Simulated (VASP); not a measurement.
# Ga2O3 (R-3) in VASP: a series of runs

Runs on Ga2O3. Level: PBE. Tasks: single point.

All numbers are computed with VASP 6.6.1; they aren't measurements. Logs are shortened: lines on timing, memory, paths and dates and some standing lists are left out, and cuts for length are marked.

### 1 The cell of the first run

It takes space group R-3 (No. 148, trigonal). Conventional cell: a = 5.057 Å, b = 5.057 Å, c = 13.623 Å, α = 90.00°, β = 90.00°, γ = 120.00°. Within 2.6 Å of Ga (site symmetry 3) lie 6 O at 1.93 to 2.16 Å. Within 2.6 Å of Ga (site symmetry 3) lie 6 O at 1.97 to 2.05 Å. O (site symmetry 1) has 4 Ga at 1.93 to 2.16 Å and 8 O at 2.66 to 2.88 Å within 2.9 Å.

### 2 Single point, PBE

Input file INCAR:

```
SYSTEM = Ga2O3
  PREC = Accurate
  ENCUT = 600
  EDIFF = 1E-6
  ISMEAR = 0
  SIGMA = 0.05
  LREAL = .FALSE.
  LASPH = .TRUE.
  NELM = 120
  ALGO = Normal
  ISIF = 2
  LWAVE = .FALSE.
  LCHARG = .FALSE.
  GGA = PE
  NBANDS = 55
  GGA_COMPAT = .FALSE.
```

Input file KPOINTS:

```
regular mesh
0
G
  6 6 6
  0 0 0
```

Input file POSCAR:

```
Ga2O3
1.0
    2.5287245564      1.4599598033      4.5410352127
   -2.5287245564      1.4599598033      4.5410352127
    0.0000000000     -2.9199196066      4.5410352127
Ga O
4 6
Direct
    0.3613741065      0.3613741065      0.3613741065
    0.1496365987      0.1496365987      0.1496365987
    0.6386258935      0.6386258935      0.6386258935
    0.8503634013      0.8503634013      0.8503634013
    0.5546113592      0.9482646928      0.2470327994
    0.2470327994      0.5546113592      0.9482646928
    0.9482646928      0.2470327994      0.5546113592
    0.4453886408      0.0517353072      0.7529672006
    0.7529672006      0.4453886408      0.0517353072
    0.0517353072      0.7529672006      0.4453886408
```

Potentials or basis: VASP PAW PBE potentials, release 64 (Ga_d, O).

Run with:

```console
> cat potpaw_PBE.64/Ga_d/POTCAR potpaw_PBE.64/O/POTCAR > POTCAR
> mpirun -np 1 vasp_std > vasp.out
```

OUTCAR:

```text
SYSTEM = Ga2O3
   PREC = Accurate
   ENCUT = 600
   EDIFF = 1E-6
   ISMEAR = 0
   LREAL = .FALSE.
   LASPH = .TRUE.
   NELM = 120
   ISIF = 2
   GGA = PE

 ion  position               nearest neighbor table
   1  0.361  0.361  0.361-   9 1.93   8 1.93  10 1.93   7 2.16   6 2.16   5 2.16   2 2.88
   2  0.150  0.150  0.150-  10 1.97   8 1.97   9 1.97   7 2.05   6 2.05   5 2.05   1 2.88
   3  0.639  0.639  0.639-   6 1.93   5 1.93   7 1.93  10 2.16   9 2.16   8 2.16   4 2.88
   4  0.850  0.850  0.850-   7 1.97   5 1.97   6 1.97  10 2.05   9 2.05   8 2.05   3 2.88
   5  0.555  0.948  0.247-   3 1.93   4 1.97   2 2.05   1 2.16
   6  0.247  0.555  0.948-   3 1.93   4 1.97   2 2.05   1 2.16
   7  0.948  0.247  0.555-   3 1.93   4 1.97   2 2.05   1 2.16
   8  0.445  0.052  0.753-   1 1.93   2 1.97   4 2.05   3 2.16
   9  0.753  0.445  0.052-   1 1.93   2 1.97   4 2.05   3 2.16
  10  0.052  0.753  0.445-   1 1.93   2 1.97   4 2.05   3 2.16

  LATTYP: Found a trigonal (rhomboedric) cell.
 ALAT       =     5.3987898007
 COS(alpha) =     0.5612266819

  Lattice vectors:

 A1 = (   2.5287245564,   1.4599598033,   4.5410352127)
 A2 = (  -2.5287245564,   1.4599598033,   4.5410352127)
 A3 = (   0.0000000000,  -2.9199196066,   4.5410352127)

Analysis of symmetry for initial positions (statically):
=====================================================================
 Subroutine PRICEL returns:
 Original cell was already a primitive cell.

 Routine SETGRP: Setting up the symmetry group for a
 trigonal (rhombohedral) supercell.

 Subroutine GETGRP returns: Found  6 space group operations
 (whereof  6 operations were pure point group operations)
 out of a pool of 12 trial point group operations.

The static configuration has the point symmetry S_6 .

Analysis of symmetry for dynamics (positions and initial velocities):
=====================================================================
 Subroutine PRICEL returns:
 Original cell was already a primitive cell.

 Routine SETGRP: Setting up the symmetry group for a
 trigonal (rhombohedral) supercell.

 Subroutine GETGRP returns: Found  6 space group operations
 (whereof  6 operations were pure point group operations)
 out of a pool of 12 trial point group operations.

The dynamic configuration has the point symmetry S_6 .

 Subroutine INISYM returns: Found  6 space group operations
 (whereof  6 operations are pure point group operations),
 and found     1 'primitive' translations

----------------------------------------------------------------------------------------

                                     Primitive cell

  volume of cell :     100.5885

  direct lattice vectors                    reciprocal lattice vectors
     2.528724556  1.459959803  4.541035213     0.197728139  0.114158394  0.073404701
    -2.528724556  1.459959803  4.541035213    -0.197728139  0.114158394  0.073404701
     0.000000000 -2.919919607  4.541035213     0.000000000 -0.228316788  0.073404701

  length of vectors
     5.398789801  5.398789801  5.398789801     0.239826617  0.239826617  0.239826617

  position of ions in fractional coordinates (direct lattice)
     0.361374107  0.361374107  0.361374107
     0.149636599  0.149636599  0.149636599
     0.638625893  0.638625893  0.638625893
     0.850363401  0.850363401  0.850363401
     0.554611359  0.948264693  0.247032799
     0.247032799  0.554611359  0.948264693
     0.948264693  0.247032799  0.554611359
     0.445388641  0.051735307  0.752967201
     0.752967201  0.445388641  0.051735307
     0.051735307  0.752967201  0.445388641

  ion indices of the primitive-cell ions
   primitive index   ion index
                 1           1
                 2           2
                 3           3
                 4           4
                 5           5
                 6           6
                 7           7
                 8           8
                 9           9
                10          10

----------------------------------------------------------------------------------------

 KPOINTS: regular mesh

Automatic generation of k-mesh.
 Grid dimensions read from file:
 generate k-points for:    6    6    6

 Generating k-lattice:

  Cartesian coordinates                     Fractional coordinates (reciprocal lattice)
     0.032954690  0.019026399  0.012234117     0.166666667  0.000000000  0.000000000
    -0.032954690  0.019026399  0.012234117     0.000000000  0.166666667  0.000000000
     0.000000000 -0.038052798  0.012234117     0.000000000  0.000000000  0.166666667

  Length of vectors
     0.039971103  0.039971103  0.039971103

  Shift w.r.t. Gamma in fractional coordinates (k-lattice)
     0.000000000  0.000000000  0.000000000

 Subroutine IBZKPT returns following result:
 ===========================================

 Found     40 irreducible k-points:

 Following reciprocal coordinates:
            Coordinates               Weight
  0.000000  0.000000  0.000000      1.000000
  0.166667  0.000000 -0.000000      6.000000
  0.333333  0.000000 -0.000000      6.000000
  0.500000  0.000000  0.000000      3.000000
  0.166667  0.166667 -0.000000      6.000000
  0.333333  0.166667  0.000000      6.000000
[... 16 lines left out ...]
  0.333333  0.333333  0.166667      6.000000
  0.500000  0.333333  0.166667      6.000000
 [... further k-points ...]
   k-points           NKPTS =     40   k-points in BZ     NKDIM =     40   number of bands    NBANDS=     55
   number of dos      NEDOS =    301   number of ions     NIONS =     10
   total plane-waves  NPLWV = 110592
   dimension x,y,z NGX =    48 NGY =   48 NGZ =   48
   dimension x,y,z NGXF=    96 NGYF=   96 NGZF=   96
   ions per type =               4   6
   NGX,Y,Z   is equivalent  to a cutoff of  14.78, 14.78, 14.78 a.u.
   NGXF,Y,Z  is equivalent  to a cutoff of  29.56, 29.56, 29.56 a.u.
 SYSTEM =  Ga2O3
   PREC   = accura    normal or accurate (medium, high low for compatibility)
   ISTART =      0    job   : 0-new  1-cont  2-samecut
   ICHARG =      2    charge: 1-file 2-atom 10-const
   ISPIN  =      1    spin polarized calculation?
   LNONCOLLINEAR =      F non collinear calculations
   LSORBIT =      F    spin-orbit coupling
   LASPH  =      T    aspherical Exc in radial PAW
   ENCUT  =  600.0 eV  44.10 Ry    6.64 a.u.  10.78 10.78 10.78*2*pi/ulx,y,z
   NELM   =    120;   NELMIN=  2; NELMDL= -5     # of ELM steps
   EDIFF  = 0.1E-05   stopping-criterion for ELM
   LREAL  =      F    real-space projection
   EDIFFG = 0.1E-04   stopping-criterion for IOM
   NSW    =      0    number of steps for IOM
   IBRION =     -1    ionic relax: 0-MD 1-quasi-New 2-CG
   NFREE  =      0    steps in history (QN), initial steepest desc. (CG)
   ISIF   =      2    stress and relaxation
   ISYM   =      2    0-nonsym 1-usesym 2-fastsym
   POTIM  = 0.5000    time-step for ionic-motion
   TEBEG  =    0.0;   TEEND  =   0.0 temperature during run
   PSTRESS=    0.0 pullay stress
   NELECT =      88.0000    total number of electrons
   NUPDOWN=      -1.0000    fix difference up-down
   EMIN   =  10.00;   EMAX   =-10.00  energy-range for DOS
   EFERMI =   0.00;   METHOD = LEGACY
   ISMEAR =     0;   SIGMA  =   0.05  broadening in eV -4-tet -1-fermi 0-gaus
   EFERMI_NEDOS =   21; number of points for ismear=-14 and -15
   IALGO  =     38    algorithm
   IMIX   =      4    mixing-type and parameters
     AMIX     =   0.40;   BMIX     =  1.00
     AMIX_MAG =   1.60;   BMIX_MAG =  1.00
  volume/ion in A,a.u.               =      10.06        67.88
  Fermi-wavevector in a.u.,A,eV,Ry     =   1.565740  2.958819 33.355234  2.451541
  Thomas-Fermi vector in A             =   2.668171
   LORBIT       =      0    0 simple, 1 ext, 2 COOP (PROOUT), +10 PAW based schemes
   GGA     = PE    functional components
   LHFCALC =     F    Hartree Fock is set to
   AEXX    =    0.0000 exact exchange contribution
   IVDW    =     0    specifies the selected vdW correction
   LEPSILON=     F    determine dielectric tensor
   LRPA    =     F    only Hartree local field effects (RPA)
 non-spin polarized calculation
 Gauss-broadening in eV      SIGMA  =   0.05
  energy-cutoff  :      600.00
  volume of cell :      100.59
 maximum number of plane-waves:      3378
 NGX is ok and might be reduce to    48

 number of electron      88.0000007 magnetization

 Free energy of the ion-electron system (eV)
  ---------------------------------------------------
  ext. energy  EPLUGINS =         0.00000000
  ---------------------------------------------------
  free energy    TOTEN  =       -59.34708795 eV

  energy without entropy =      -59.34708795  energy(sigma->0) =      -59.34708795

 E-fermi :   4.3224     XC(G=0): -11.9624

 val. band max:        4.1019222439   @ k =  -0.1667   0.1667   0.0000
 cond. band min:       6.4896571860   @ k =   0.0000   0.0000   0.0000
 fundamental gap:      2.3877349421
 Fermi energy:         4.3223585773

 k-point     1 :       0.0000    0.0000    0.0000
  band No.  band energies     occupation
      1     -14.5859      2.00000
      2     -12.7287      2.00000
      3     -12.7287      2.00000
      4     -12.7067      2.00000
      5     -12.6880      2.00000
      6     -12.6880      2.00000
[... 47 lines left out ...]
     54      15.0036      0.00000
     55      16.2819      0.00000

 k-point     2 :       0.1667    0.0000   -0.0000
  band No.  band energies     occupation
      1     -14.4680      2.00000
      2     -12.8519      2.00000
      3     -12.7447      2.00000
      4     -12.7332      2.00000
      5     -12.6975      2.00000
      6     -12.6757      2.00000
[... 47 lines left out ...]
     54      15.5086      0.00000
     55      16.1553      0.00000
[... 1216 lines left out ...]
     54      15.9193      0.00000
     55      16.2629      0.00000

 k-point    24 :       0.5000    0.3333    0.1667
  band No.  band energies     occupation
      1     -13.9445      2.00000
      2     -13.2432      2.00000
      3     -12.8784      2.00000
      4     -12.8566      2.00000
      5     -12.7208      2.00000
      6     -12.6819      2.00000
[... 47 lines left out ...]
     54      16.0840      0.00000
     55      16.2507      0.00000

 [... further k-points ...]
[... 5 lines left out ...]
  --------------------------------------------------------------------------------------
  -------------------------------------------------------------------------------------
  Total        0.6465666      0.6465666      0.6135277     -0.0000002      0.0000000      0.0000000
  in kB       10.2985317     10.2985317      9.7722868     -0.0000035      0.0000000      0.0000000
  external PRESSURE =      10.1231167 kB  Pullay stress =       0.0000000 kB

 VOLUME and BASIS-vectors are now :
 -----------------------------------------------------------------------------
  energy-cutoff  :      600.00
  volume of cell :      100.59
      direct lattice vectors                 reciprocal lattice vectors
     2.528724556  1.459959803  4.541035213     0.197728139  0.114158394  0.073404701
    -2.528724556  1.459959803  4.541035213    -0.197728139  0.114158394  0.073404701
     0.000000000 -2.919919607  4.541035213     0.000000000 -0.228316788  0.073404701

 POSITION                                       TOTAL-FORCE (eV/Angst)
 -----------------------------------------------------------------------------------
      0.00000      0.00000      4.92304        -0.000000     -0.000000     -0.361654
      0.00000      0.00000      2.03852        -0.000000     -0.000000     -0.447362
      0.00000      0.00000      8.70007        -0.000000      0.000000      0.361654
      0.00000      0.00000     11.58459        -0.000000      0.000000      0.447362
     -0.99544      1.47282      7.94640         0.038851     -0.015134      0.011056
     -0.77778     -1.59849      7.94640        -0.006319      0.041214      0.011056
      1.77322      0.12567      7.94640        -0.032533     -0.026079      0.011056
      0.99544     -1.47282      5.67671        -0.038851      0.015134     -0.011056
      0.77778      1.59849      5.67671         0.006319     -0.041214     -0.011056
     -1.77322     -0.12567      5.67671         0.032533      0.026079     -0.011056
 -----------------------------------------------------------------------------------
    total drift:                               -0.000000     -0.000000      0.000000

  FREE ENERGIE OF THE ION-ELECTRON SYSTEM (eV)
  ---------------------------------------------------
  free  energy   TOTEN  =       -59.3470879474 eV

  energy  without entropy=      -59.3470879474  energy(sigma->0) =      -59.34708795
```

It took 7.9 min on 1 thread of Oxide Virtual Turin-like, shared host; peak memory 0.39 GiB.

What came out:

| Quantity | Value |
| --- | --- |
| Free energy | -59.3471 eV |
| Pressure | 1.0 GPa |
| Largest force | 0.447 eV/Å |
| Band gap on the k mesh | 2.39 eV (least direct gap 2.62 eV) |

Forces in eV/Å, atoms in the order of the input:
```
Ga   0.000  0.000 -0.362
Ga   0.000  0.000 -0.447
Ga   0.000  0.000  0.362
Ga   0.000  0.000  0.447
O    0.039 -0.015  0.011
O   -0.006  0.041  0.011
O   -0.033 -0.026  0.011
O   -0.039  0.015 -0.011
O    0.006 -0.041 -0.011
O    0.033  0.026 -0.011
```

### 3 Single point, PBE (atoms displaced along a vibrational mode)

Input file INCAR:

```
SYSTEM = Ga2O3
  ALGO = Normal
  EDIFF = 1E-6
  ENCUT = 600
  GGA = PE
  GGA_COMPAT = .False.
  ISIF = 2
  ISMEAR = 0
  LASPH = .True.
  LCHARG = .True.
  LELF = .True.
  LREAL = .False.
  LVHAR = .True.
  LWAVE = .False.
  NBANDS = 55
  NELM = 120
  PREC = Accurate
  SIGMA = 0.05
```

Input file KPOINTS:

```
k-points
0
Gamma
  6 6 6
  0 0 0
```

Input file POSCAR:

```
Ga2O3
1.0
    2.5287245560      1.4599598031      4.5410352138
   -2.5287245560      1.4599598031      4.5410352138
    0.0000000000     -2.9199196063      4.5410352138
Ga O
4 6
Direct
    0.3430229312      0.3430229312      0.3430229312
    0.1312854234      0.1312854234      0.1312854234
    0.6569770688      0.6569770688      0.6569770688
    0.8687145766      0.8687145766      0.8687145766
    0.5498179388      0.9434712724      0.2569234686
    0.2569234686      0.5498179388      0.9434712724
    0.9434712724      0.2569234686      0.5498179388
    0.4501820612      0.0565287276      0.7430765314
    0.7430765314      0.4501820612      0.0565287276
    0.0565287276      0.7430765314      0.4501820612
```

Potentials or basis: VASP PAW PBE potentials, release 64 (Ga_d, O).

Run with:

```console
> cat potpaw_PBE.64/Ga_d/POTCAR potpaw_PBE.64/O/POTCAR > POTCAR
> mpirun -np 1 vasp_std > vasp.out
```

Wall time 8.6 min (1 thread of Oxide Virtual Turin-like, shared host); peak memory 0.39 GiB.

The run converged. Its results:

```yaml
Free_energy: -59.0723 eV
Pressure: 2.7 GPa
Largest_force: 1.163 eV/Å
Band_gap_on_the_k_mesh: 2.36 eV (least direct gap 2.58 eV)
```

Forces on the atoms (eV/Å):
```
Ga   0.000  0.000  1.163
Ga   0.000  0.000  0.753
Ga   0.000  0.000 -1.163
Ga   0.000  0.000 -0.753
O    0.239  0.050 -0.052
O   -0.163  0.182 -0.052
O   -0.076 -0.232 -0.052
O   -0.239 -0.050  0.052
O    0.163 -0.182  0.052
O    0.076  0.232  0.052
```

Stress tensor (GPa, compression positive):
```
2.60 0.00 0.00
0.00 2.60 0.00
0.00 0.00 2.95
```

Levels at points of the mesh, in eV from the valence-band top:
```csv
k point,band 42,band 43,band 44,band 45,band 46,band 47
"(0.00, 0.00, 0.00)",-0.25,-0.22,-0.22,2.36,6.10,6.70
"(0.50, 0.00, 0.00)",-0.81,-0.15,-0.14,5.72,5.80,6.47
"(0.50, 0.50, 0.00)",-0.63,-0.25,-0.16,6.03,6.21,7.28
"(0.50, 0.50, 0.50)",-0.29,-0.27,-0.27,5.29,5.52,6.90
```

Caveat: the cell differs from its parent crystal (atoms displaced along a vibrational mode); forces of over 1 eV/Å act on the atoms, so gaps and moduli don't describe the material at rest.

[end of part 1 of 2]
